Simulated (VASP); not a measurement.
# BeRh3 (Pm-3m) in VASP: a series of runs

BeRh3 is run at these levels: RPBE, PBE; tasks: single point.

Everything below comes from runs of VASP 6.6.1. Logs are shortened: lines on timing, memory, paths and dates and some standing lists are left out, and cuts for length are marked.

### Step 1. The cell of the first run

Symmetry: Pm-3m, No. 221, cubic system. The conventional cell has a = 3.690 Å, b = 3.690 Å, c = 3.690 Å, α = 90.00°, β = 90.00°, γ = 90.00°. Within 3.4 Å of Rh (site symmetry 4/mmm) lie 8 Rh at 2.61 Å and 4 Be at 2.61 Å. Within 3.4 Å of Be (site symmetry m-3m) lie 12 Rh at 2.61 Å.

### Step 2. Single point, RPBE

File INCAR:

```
SYSTEM = BeRh3
ALGO = Normal
EDIFF = 1E-6
ENCUT = 600
GGA = RP
GGA_COMPAT = .FALSE.
ISIF = 2
ISMEAR = -1
LASPH = .TRUE.
LCHARG = .FALSE.
LREAL = .FALSE.
LWAVE = .FALSE.
NBANDS = 32
NELM = 120
PREC = Accurate
SIGMA = 0.1077
```

File KPOINTS:

```
k-points
0
G
  5 5 5
  0 0 0
```

File POSCAR:

```
BeRh3
1.0
    3.6900140000      0.0000000000      0.0000000000
    0.0000000000      3.6900140000      0.0000000000
    0.0000000000      0.0000000000      3.6900140000
Rh Be
3 1
Direct
    0.0000000000      0.5000000000      0.5000000000
    0.5000000000      0.0000000000      0.5000000000
    0.5000000000      0.5000000000      0.0000000000
    0.0000000000      0.0000000000      0.0000000000
```

Potentials or basis: VASP PAW PBE potentials, release 64 (Rh_pv, Be).

The run is started by

```bash
$ cat potpaw_PBE.64/Rh_pv/POTCAR potpaw_PBE.64/Be/POTCAR > POTCAR
$ mpirun -np 1 vasp_std > vasp.out
```

OUTCAR:

```text
SYSTEM = BeRh3
   EDIFF = 1E-6
   ENCUT = 600
   GGA = RP
   ISIF = 2
   ISMEAR = -1
   LASPH = .TRUE.
   LREAL = .FALSE.
   NELM = 120
   PREC = Accurate

 ion  position               nearest neighbor table
   1  0.000  0.500  0.500-   2 2.61   3 2.61   4 2.61   3 2.61   4 2.61   2 2.61   4 2.61   4 2.61
                             2 2.61   3 2.61   3 2.61   2 2.61
   2  0.500  0.000  0.500-   1 2.61   3 2.61   4 2.61   3 2.61   4 2.61   1 2.61   3 2.61   3 2.61
                             1 2.61   4 2.61   4 2.61   1 2.61
   3  0.500  0.500  0.000-   1 2.61   2 2.61   4 2.61   1 2.61   2 2.61   2 2.61   4 2.61   2 2.61
                             1 2.61   4 2.61   1 2.61   4 2.61
   4  0.000  0.000  0.000-   1 2.61   2 2.61   3 2.61   1 2.61   2 2.61   1 2.61   3 2.61   1 2.61
                             2 2.61   3 2.61   2 2.61   3 2.61

  LATTYP: Found a simple cubic cell.
 ALAT       =     3.6900140000

  Lattice vectors:

 A1 = (   3.6900140000,   0.0000000000,   0.0000000000)
 A2 = (   0.0000000000,   3.6900140000,   0.0000000000)
 A3 = (   0.0000000000,   0.0000000000,   3.6900140000)

Analysis of symmetry for initial positions (statically):
=====================================================================
 Subroutine PRICEL returns:
 Original cell was already a primitive cell.

 Routine SETGRP: Setting up the symmetry group for a
 simple cubic supercell.

 Subroutine GETGRP returns: Found 48 space group operations
 (whereof 48 operations were pure point group operations)
 out of a pool of 48 trial point group operations.

The static configuration has the point symmetry O_h .

Analysis of symmetry for dynamics (positions and initial velocities):
=====================================================================
 Subroutine PRICEL returns:
 Original cell was already a primitive cell.

 Routine SETGRP: Setting up the symmetry group for a
 simple cubic supercell.

 Subroutine GETGRP returns: Found 48 space group operations
 (whereof 48 operations were pure point group operations)
 out of a pool of 48 trial point group operations.

The dynamic configuration has the point symmetry O_h .

 Subroutine INISYM returns: Found 48 space group operations
 (whereof 48 operations are pure point group operations),
 and found     1 'primitive' translations

----------------------------------------------------------------------------------------

                                     Primitive cell

  volume of cell :      50.2440

  direct lattice vectors                    reciprocal lattice vectors
     3.690014000  0.000000000  0.000000000     0.271001682  0.000000000  0.000000000
     0.000000000  3.690014000  0.000000000     0.000000000  0.271001682  0.000000000
     0.000000000  0.000000000  3.690014000     0.000000000  0.000000000  0.271001682

  length of vectors
     3.690014000  3.690014000  3.690014000     0.271001682  0.271001682  0.271001682

  position of ions in fractional coordinates (direct lattice)
     0.000000000  0.500000000  0.500000000
     0.500000000  0.000000000  0.500000000
     0.500000000  0.500000000  0.000000000
     0.000000000  0.000000000  0.000000000

  ion indices of the primitive-cell ions
   primitive index   ion index
                 1           1
                 2           2
                 3           3
                 4           4

----------------------------------------------------------------------------------------

 KPOINTS: k-points

Automatic generation of k-mesh.
 Grid dimensions read from file:
 generate k-points for:    5    5    5

 Generating k-lattice:

  Cartesian coordinates                     Fractional coordinates (reciprocal lattice)
     0.054200336  0.000000000  0.000000000     0.200000000  0.000000000  0.000000000
     0.000000000  0.054200336  0.000000000     0.000000000  0.200000000  0.000000000
     0.000000000  0.000000000  0.054200336     0.000000000  0.000000000  0.200000000

  Length of vectors
     0.054200336  0.054200336  0.054200336

  Shift w.r.t. Gamma in fractional coordinates (k-lattice)
     0.000000000  0.000000000  0.000000000

 Subroutine IBZKPT returns following result:
 ===========================================

 Found     10 irreducible k-points:

 Following reciprocal coordinates:
            Coordinates               Weight
  0.000000  0.000000  0.000000      1.000000
  0.200000  0.000000  0.000000      6.000000
  0.400000  0.000000  0.000000      6.000000
  0.200000  0.200000  0.000000     12.000000
  0.400000  0.200000  0.000000     24.000000
  0.400000  0.400000  0.000000     12.000000
  0.200000  0.200000  0.200000      8.000000
  0.400000  0.200000  0.200000     24.000000
  0.400000  0.400000  0.200000     24.000000
  0.400000  0.400000  0.400000      8.000000
   k-points           NKPTS =     10   k-points in BZ     NKDIM =     10   number of bands    NBANDS=     32
   number of dos      NEDOS =    301   number of ions     NIONS =      4
   total plane-waves  NPLWV =  27000
   dimension x,y,z NGX =    30 NGY =   30 NGZ =   30
   dimension x,y,z NGXF=    60 NGYF=   60 NGZF=   60
   ions per type =               3   1
   NGX,Y,Z   is equivalent  to a cutoff of  13.52, 13.52, 13.52 a.u.
   NGXF,Y,Z  is equivalent  to a cutoff of  27.03, 27.03, 27.03 a.u.
 SYSTEM =  BeRh3
   PREC   = accura    normal or accurate (medium, high low for compatibility)
   ISTART =      0    job   : 0-new  1-cont  2-samecut
   ICHARG =      2    charge: 1-file 2-atom 10-const
   ISPIN  =      1    spin polarized calculation?
   LNONCOLLINEAR =      F non collinear calculations
   LSORBIT =      F    spin-orbit coupling
   LASPH  =      T    aspherical Exc in radial PAW
   ENCUT  =  600.0 eV  44.10 Ry    6.64 a.u.   7.37  7.37  7.37*2*pi/ulx,y,z
   NELM   =    120;   NELMIN=  2; NELMDL= -5     # of ELM steps
   EDIFF  = 0.1E-05   stopping-criterion for ELM
   LREAL  =      F    real-space projection
   EDIFFG = 0.1E-04   stopping-criterion for IOM
   NSW    =      0    number of steps for IOM
   IBRION =     -1    ionic relax: 0-MD 1-quasi-New 2-CG
   NFREE  =      0    steps in history (QN), initial steepest desc. (CG)
   ISIF   =      2    stress and relaxation
   ISYM   =      2    0-nonsym 1-usesym 2-fastsym
   POTIM  = 0.5000    time-step for ionic-motion
   TEBEG  =    0.0;   TEEND  =   0.0 temperature during run
   PSTRESS=    0.0 pullay stress
   NELECT =      47.0000    total number of electrons
   NUPDOWN=      -1.0000    fix difference up-down
   EMIN   =  10.00;   EMAX   =-10.00  energy-range for DOS
   EFERMI =   0.00;   METHOD = LEGACY
   ISMEAR =    -1;   SIGMA  =   0.11  broadening in eV -4-tet -1-fermi 0-gaus
   EFERMI_NEDOS =   21; number of points for ismear=-14 and -15
   IALGO  =     38    algorithm
   IMIX   =      4    mixing-type and parameters
     AMIX     =   0.40;   BMIX     =  1.00
     AMIX_MAG =   1.60;   BMIX_MAG =  1.00
  volume/ion in A,a.u.               =      12.56        84.77
  Fermi-wavevector in a.u.,A,eV,Ry     =   1.601079  3.025601 34.877910  2.563454
  Thomas-Fermi vector in A             =   2.698114
   LORBIT       =      0    0 simple, 1 ext, 2 COOP (PROOUT), +10 PAW based schemes
   GGA     = RP    functional components
   LHFCALC =     F    Hartree Fock is set to
   AEXX    =    0.0000 exact exchange contribution
   IVDW    =     0    specifies the selected vdW correction
   LEPSILON=     F    determine dielectric tensor
   LRPA    =     F    only Hartree local field effects (RPA)
 non-spin polarized calculation
  energy-cutoff  :      600.00
  volume of cell :       50.24
 maximum number of plane-waves:      1743
 NGX is ok and might be reduce to    30

 number of electron      47.0000008 magnetization

 Free energy of the ion-electron system (eV)
  ---------------------------------------------------
  ext. energy  EPLUGINS =         0.00000000
  ---------------------------------------------------
  free energy    TOTEN  =       -23.78429488 eV

  energy without entropy =      -23.64650511  energy(sigma->0) =      -23.71539999

 E-fermi :  10.7815     XC(G=0): -13.2208

 val. band max:       10.7603627166   @ k =   0.4000   0.4000   0.0000
 cond. band min:      10.8426921062   @ k =   0.4000   0.4000   0.2000
 fundamental gap:      0.0823293896
 Fermi energy:        10.7814525600

 k-point     1 :       0.0000    0.0000    0.0000
  band No.  band energies     occupation
      1     -35.9847      2.00000
      2     -35.9847      2.00000
      3     -35.9847      2.00000
      4     -35.5214      2.00000
      5     -35.5214      2.00000
      6     -35.5214      2.00000
[... 24 lines left out ...]
     31      21.2916      0.00000
     32      21.2916      0.00000

 k-point     2 :       0.2000    0.0000    0.0000
  band No.  band energies     occupation
      1     -35.9506      2.00000
      2     -35.9506      2.00000
      3     -35.9271      2.00000
      4     -35.5333      2.00000
      5     -35.5333      2.00000
      6     -35.5250      2.00000
[... 24 lines left out ...]
     31      21.4713      0.00000
     32      21.4713      0.00000

 k-point     3 :       0.4000    0.0000    0.0000
  band No.  band energies     occupation
      1     -35.8821      2.00000
      2     -35.8821      2.00000
      3     -35.7726      2.00000
      4     -35.5689      2.00000
      5     -35.5689      2.00000
      6     -35.5632      2.00000
[... 24 lines left out ...]
     31      20.1484      0.00000
     32      21.2639      0.00000

 k-point     4 :       0.2000    0.2000    0.0000
  band No.  band energies     occupation
      1     -35.9753      2.00000
      2     -35.9151      2.00000
      3     -35.8301      2.00000
      4     -35.6093      2.00000
      5     -35.5408      2.00000
      6     -35.4797      2.00000
[... 24 lines left out ...]
     31      20.9870      0.00000
     32      22.0746      0.00000

 k-point     5 :       0.4000    0.2000    0.0000
  band No.  band energies     occupation
      1     -35.9346      2.00000
      2     -35.8414      2.00000
      3     -35.7383      2.00000
      4     -35.6800      2.00000
      5     -35.5689      2.00000
      6     -35.5539      2.00000
[... 24 lines left out ...]
     31      21.1534      0.00000
     32      21.9559      0.00000

 k-point     6 :       0.4000    0.4000    0.0000
  band No.  band energies     occupation
      1     -35.9696      2.00000
      2     -35.8406      2.00000
      3     -35.7464      2.00000
      4     -35.6171      2.00000
      5     -35.5727      2.00000
      6     -35.5721      2.00000
[... 24 lines left out ...]
     31      22.7276      0.00000
     32      22.7762      0.00000

 k-point     7 :       0.2000    0.2000    0.2000
  band No.  band energies     occupation
      1     -36.0284      2.00000
      2     -35.8095      2.00000
      3     -35.8095      2.00000
      4     -35.5931      2.00000
      5     -35.5931      2.00000
      6     -35.5702      2.00000
[... 24 lines left out ...]
     31      20.8790      0.00000
     32      22.0304      0.00000

 k-point     8 :       0.4000    0.2000    0.2000
  band No.  band energies     occupation
      1     -36.0287      2.00000
      2     -35.7587      2.00000
      3     -35.7566      2.00000
      4     -35.6806      2.00000
      5     -35.6708      2.00000
      6     -35.5023      2.00000
[... 24 lines left out ...]
     31      21.2306      0.00000
     32      22.6282      0.00000

 k-point     9 :       0.4000    0.4000    0.2000
  band No.  band energies     occupation
      1     -36.0927      2.00000
      2     -35.8438      2.00000
      3     -35.7471      2.00000
      4     -35.7396      2.00000
      5     -35.5800      2.00000
      6     -35.4640      2.00000
[... 24 lines left out ...]
     31      20.4701      0.00000
     32      22.3259      0.00000

 k-point    10 :       0.4000    0.4000    0.4000
  band No.  band energies     occupation
      1     -36.2077      2.00000
      2     -35.8465      2.00000
      3     -35.8418      2.00000
      4     -35.8418      2.00000
      5     -35.4320      2.00000
      6     -35.4320      2.00000
[... 24 lines left out ...]
     31      19.2136      0.00000
     32      20.4033      0.00000

------------------------ aborting loop because EDIFF is reached ----------------------------------------

  FORCE on cell =-STRESS in cart. coord.  units (eV):
  Direction    XX          YY          ZZ          XY          YZ          ZX
  --------------------------------------------------------------------------------------
  -------------------------------------------------------------------------------------
  Total        3.7052863      3.7052863      3.7052863     -0.0000000     -0.0000000      0.0000000
  in kB      118.1539677    118.1539677    118.1539677     -0.0000000     -0.0000000      0.0000000
  external PRESSURE =     118.1539677 kB  Pullay stress =       0.0000000 kB

 VOLUME and BASIS-vectors are now :
 -----------------------------------------------------------------------------
  energy-cutoff  :      600.00
  volume of cell :       50.24
      direct lattice vectors                 reciprocal lattice vectors
     3.690014000  0.000000000  0.000000000     0.271001682  0.000000000  0.000000000
     0.000000000  3.690014000  0.000000000     0.000000000  0.271001682  0.000000000
     0.000000000  0.000000000  3.690014000     0.000000000  0.000000000  0.271001682

 POSITION                                       TOTAL-FORCE (eV/Angst)
 -----------------------------------------------------------------------------------
      0.00000      1.84501      1.84501         0.000000      0.000000      0.000000
      1.84501      0.00000      1.84501         0.000000      0.000000      0.000000
      1.84501      1.84501      0.00000         0.000000      0.000000      0.000000
      0.00000      0.00000      0.00000         0.000000      0.000000      0.000000
 -----------------------------------------------------------------------------------
    total drift:                                0.000000      0.000000     -0.000000

  FREE ENERGIE OF THE ION-ELECTRON SYSTEM (eV)
  ---------------------------------------------------
  free  energy   TOTEN  =       -23.7842948806 eV

  energy  without entropy=      -23.6465051063  energy(sigma->0) =      -23.71539999
```

Run time: 19 s. Hardware: 1 thread of Intel Xeon 8481C, shared host; peak memory 0.17 GiB.

What came out:

```
Free energy            : -23.7843 eV
Pressure               : 11.8 GPa
Band gap on the k mesh : zero (an odd number of electrons rules out a gap without spin polarisation)
```

Caveat: the cell stands under pressure; the PAW data sets were made with another functional, which shifts forces and pressure a little.

[end of part 1 of 2]

The gap in the log of VASP goes by the Fermi energy; the results here count the filled bands.